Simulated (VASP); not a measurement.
# GaOs (P1) in VASP: single point with PBE

Aim: the single point of GaOs with PBE.

Program: VASP 6.6.1. These are calculated values, not measurements. Logs are shortened: lines on timing, memory, paths and dates and some standing lists are left out, and cuts for length are marked.

## 1. The cell of the first run

The typed cell holds 4 atoms: a = 7.245 Å, b = 3.541 Å, c = 3.639 Å, α = 58.52°, β = 60.35°, γ = 60.62°.

## 2. Single point, PBE

File INCAR:

```
PREC = Accurate ; ENCUT = 600
EDIFF = 1E-6 ; ISMEAR = -1
SIGMA = 0.15 ; LREAL = False
LASPH = True ; NELM = 120
ALGO = Normal ; ISIF = 2
LWAVE = False ; LCHARG = True
GGA = PE ; LELF = True
LVHAR = True ; NBANDS = 29
GGA_COMPAT = False
```

File KPOINTS:

```
Automatic mesh
0
Gamma
  1 3 3
```

File POSCAR:

```
GaOs
1.0
   -5.1680480000     -0.0600250000      5.0773000000
   -0.0480590000      2.5464970000      2.4605780000
   -2.5528110000      2.5933560000      0.0012010000
Os Ga
2 2
Direct
    0.9528750000      0.1613560000      0.8310340000
    1.4113100000      0.1568990000      0.9137640000
    1.1622470000      0.6223810000      1.4063990000
    1.6797720000      0.6353870000      1.4117340000
```

Potentials or basis: VASP PAW PBE potentials, release 64 (Os, Ga_d).

Launch:

```console
cat potpaw_PBE.64/Os/POTCAR potpaw_PBE.64/Ga_d/POTCAR > POTCAR
mpirun -np 1 vasp_std > vasp.out
```

OUTCAR:

```text
PREC = Accurate
   ENCUT = 600
   EDIFF = 1E-6
   ISMEAR = -1
   LREAL = False
   LASPH = True
   NELM = 120
   ISIF = 2
   GGA = PE

 ion  position               nearest neighbor table
   1  0.953  0.161  0.831-   3 2.20   4 2.47   3 2.50   3 2.54   4 2.69   4 2.74   2 3.35
   2  0.411  0.157  0.914-   3 2.48   4 2.55   3 2.57   3 2.58   4 2.64   4 2.65   1 3.35
   3  0.162  0.622  0.406-   1 2.20   2 2.48   1 2.50   1 2.54   2 2.57   2 2.58
   4  0.680  0.635  0.412-   1 2.47   2 2.55   2 2.64   2 2.65   1 2.69   1 2.74

  LATTYP: Found a triclinic cell.
 ALAT       =     6.2965606767
 B/A-ratio  =     1.0026298266
 C/A-ratio  =     0.5624314917
 COS(alpha) =     0.0021116117
 COS(beta)  =     0.2627524772
 COS(gamma) =     0.8449817878

  Lattice vectors:

 A1 = (   2.6152370000,   2.6533810000,  -5.0760990000)
 A2 = (   5.1199890000,   2.6065220000,  -2.6167220000)
 A3 = (   0.0480590000,  -2.5464970000,  -2.4605780000)

Analysis of symmetry for initial positions (statically):
=====================================================================
 Subroutine PRICEL returns:
 Original cell was already a primitive cell.

 Routine SETGRP: Setting up the symmetry group for a
 triclinic supercell.

 Subroutine GETGRP returns: Found  1 space group operations
 (whereof  1 operations were pure point group operations)
 out of a pool of  2 trial point group operations.

The static configuration has the point symmetry C_1 .

Analysis of symmetry for dynamics (positions and initial velocities):
=====================================================================
 Subroutine PRICEL returns:
 Original cell was already a primitive cell.

 Routine SETGRP: Setting up the symmetry group for a
 triclinic supercell.

 Subroutine GETGRP returns: Found  1 space group operations
 (whereof  1 operations were pure point group operations)
 out of a pool of  2 trial point group operations.

The dynamic configuration has the point symmetry C_1 .

 Subroutine INISYM returns: Found  1 space group operations
 (whereof  1 operations are pure point group operations),
 and found     1 'primitive' translations

[... 72 lines left out ...]
   ISPIN  =      1    spin polarized calculation?
   LNONCOLLINEAR =      F non collinear calculations
   LSORBIT =      F    spin-orbit coupling
   LASPH  =      T    aspherical Exc in radial PAW
   ENCUT  =  600.0 eV  44.10 Ry    6.64 a.u.  14.47  7.07  7.27*2*pi/ulx,y,z
   NELM   =    120;   NELMIN=  2; NELMDL= -5     # of ELM steps
   EDIFF  = 0.1E-05   stopping-criterion for ELM
   LREAL  =      F    real-space projection
   EDIFFG = 0.1E-04   stopping-criterion for IOM
   NSW    =      0    number of steps for IOM
   IBRION =     -1    ionic relax: 0-MD 1-quasi-New 2-CG
   NFREE  =      0    steps in history (QN), initial steepest desc. (CG)
   ISIF   =      2    stress and relaxation
   ISYM   =      2    0-nonsym 1-usesym 2-fastsym
   POTIM  = 0.5000    time-step for ionic-motion
   TEBEG  =    0.0;   TEEND  =   0.0 temperature during run
   PSTRESS=    0.0 pullay stress
   NELECT =      42.0000    total number of electrons
   NUPDOWN=      -1.0000    fix difference up-down
   EMIN   =  10.00;   EMAX   =-10.00  energy-range for DOS
   EFERMI =   0.00;   METHOD = LEGACY
   ISMEAR =    -1;   SIGMA  =   0.15  broadening in eV -4-tet -1-fermi 0-gaus
   EFERMI_NEDOS =   21; number of points for ismear=-14 and -15
   IALGO  =     38    algorithm
   IMIX   =      4    mixing-type and parameters
     AMIX     =   0.40;   BMIX     =  1.00
     AMIX_MAG =   1.60;   BMIX_MAG =  1.00
  volume/ion in A,a.u.               =      16.43       110.86
  Fermi-wavevector in a.u.,A,eV,Ry     =   1.410181  2.664856 27.056690  1.988611
  Thomas-Fermi vector in A             =   2.532161
   LORBIT       =      0    0 simple, 1 ext, 2 COOP (PROOUT), +10 PAW based schemes
   GGA     = PE    functional components
   LHFCALC =     F    Hartree Fock is set to
   AEXX    =    0.0000 exact exchange contribution
   IVDW    =     0    specifies the selected vdW correction
   LEPSILON=     F    determine dielectric tensor
   LRPA    =     F    only Hartree local field effects (RPA)
 non-spin polarized calculation
  energy-cutoff  :      600.00
  volume of cell :       65.71
 maximum number of plane-waves:      2208
 NGX is ok and might be reduce to    60
   NGX = 29   NGY = 15   NGZ = 15

 number of electron      42.0000003 magnetization

 Free energy of the ion-electron system (eV)
  ---------------------------------------------------
  ext. energy  EPLUGINS =         0.00000000
  ---------------------------------------------------
  free energy    TOTEN  =       -24.02823436 eV

  energy without entropy =      -23.61236253  energy(sigma->0) =      -23.82029844

 E-fermi :   6.3973     XC(G=0): -12.3037

 val. band max:        6.3836610500   @ k =  -0.0000  -0.3333   0.3333
 cond. band min:       6.4320165524   @ k =  -0.0000   0.0000   0.3333
 fundamental gap:      0.0483555025
 Fermi energy:         6.3972733050

 k-point     1 :       0.0000    0.0000    0.0000
  band No.  band energies     occupation
      1      -8.1721      2.00000
      2      -8.1340      2.00000
      3      -8.0645      2.00000
      4      -8.0566      2.00000
      5      -8.0480      2.00000
      6      -8.0334      2.00000
[... 149 lines left out ...]
     28      12.3197      0.00000
     29      14.9299      0.00000

------------------------ aborting loop because EDIFF is reached ----------------------------------------

  FORCE on cell =-STRESS in cart. coord.  units (eV):
  Direction    XX          YY          ZZ          XY          YZ          ZX
  --------------------------------------------------------------------------------------
  -------------------------------------------------------------------------------------
  Total        1.5855819     -3.4420383      9.3167737     -1.1169574      1.0499741     -0.4190384
  in kB       38.6589561    -83.9222535    227.1574502    -27.2331604     25.6000024    -10.2168084
  external PRESSURE =      60.6313843 kB  Pullay stress =       0.0000000 kB

 VOLUME and BASIS-vectors are now :
 -----------------------------------------------------------------------------
  energy-cutoff  :      600.00
  volume of cell :       65.71
      direct lattice vectors                 reciprocal lattice vectors
    -5.168048000 -0.060025000  5.077300000    -0.097060368 -0.095587844  0.097029858
    -0.048059000  2.546497000  2.460578000     0.200377151  0.197148885  0.206289287
    -2.552811000  2.593356000  0.001201000    -0.199003092  0.189801669 -0.200316052

 POSITION                                       TOTAL-FORCE (eV/Angst)
 -----------------------------------------------------------------------------------
     -7.05373      2.50886      5.23606        -0.089380     -0.714614     -3.524749
     -4.46588      2.74457      2.47550        -0.538187      0.477504     -0.697356
     -1.90587      2.62909      2.35568        -0.124483      0.369597      4.052509
     -4.59471      2.64498      5.01532         0.752050     -0.132486      0.169597
 -----------------------------------------------------------------------------------
    total drift:                                0.000693     -0.000135      0.000045

  FREE ENERGIE OF THE ION-ELECTRON SYSTEM (eV)
  ---------------------------------------------------
  free  energy   TOTEN  =       -24.0282343554 eV

  energy  without entropy=      -23.6123625303  energy(sigma->0) =      -23.82029844
```

OSZICAR:

```text
N       E                     dE             d eps       ncg     rms          rms(c)
DAV:   1     0.379748860837E+03    0.37975E+03   -0.20980E+04   295   0.263E+03
DAV:   2     0.241705737903E+02   -0.35558E+03   -0.34256E+03   306   0.614E+02
DAV:   3    -0.224524600203E+02   -0.46623E+02   -0.44382E+02   330   0.168E+02
DAV:   4    -0.248229551903E+02   -0.23705E+01   -0.23331E+01   351   0.391E+01
DAV:   5    -0.248837972561E+02   -0.60842E-01   -0.60751E-01   344   0.569E+00    0.150E+01
DAV:   6    -0.246588667922E+02    0.22493E+00   -0.92149E+00   399   0.124E+01    0.833E+00
DAV:   7    -0.247825197982E+02   -0.12365E+00   -0.16958E+01   370   0.159E+01    0.756E+00
DAV:   8    -0.240401124862E+02    0.74241E+00   -0.40540E+00   428   0.960E+00    0.218E+00
DAV:   9    -0.240298982115E+02    0.10214E-01   -0.13218E-01   310   0.231E+00    0.810E-01
DAV:  10    -0.240283653291E+02    0.15329E-02   -0.84277E-03   391   0.102E+00    0.187E-01
DAV:  11    -0.240282225195E+02    0.14281E-03   -0.95226E-04   325   0.284E-01    0.951E-02
DAV:  12    -0.240282395919E+02   -0.17072E-04   -0.11835E-04   383   0.135E-01    0.244E-02
DAV:  13    -0.240282337186E+02    0.58733E-05   -0.17587E-05   354   0.743E-02    0.779E-03
DAV:  14    -0.240282343554E+02   -0.63680E-06   -0.33226E-06   232   0.185E-02
   1 F= -.24028234E+02 E0= -.23820298E+02  d E =-.415872E+00
```

stdout:

```text
POSCAR found type information on POSCAR OsGa
 POSCAR found :  2 types and       4 ions
 scaLAPACK will be used
 LDA part: xc-table for (Slater+PW92), standard interpolation
 POSCAR, INCAR and KPOINTS ok, starting setup
 FFT: planning ... GRIDC
 FFT: planning ... GRID_SOFT
 FFT: planning ... GRID
 WAVECAR not read
 entering main loop
```

Run time: 26 s. Hardware: 1 thread of Intel Xeon 8481C, shared host; peak memory 0.21 GiB.

What came out:

* Free energy: -24.0282 eV
* Pressure: 6.1 GPa
* Largest force: 4.071 eV/Å
* Band gap on the k mesh: zero (bands 21 and 22 overlap by 0.27 eV)

Forces in eV/Å, atoms in the order of the input:
```
Os  -0.089 -0.715 -3.525
Os  -0.538  0.478 -0.697
Ga  -0.124  0.370  4.053
Ga   0.752 -0.132  0.170
```

Caveat: the k points lie up to 1.05 Å⁻¹ apart, too coarse for converged energies, forces and pressures; spin-orbit coupling is left out, which moves the levels of the heavy elements; forces of over 1 eV/Å act on the atoms, so gaps and moduli don't describe the material at rest.

The gap in the log of VASP goes by the Fermi energy; the results here count the filled bands.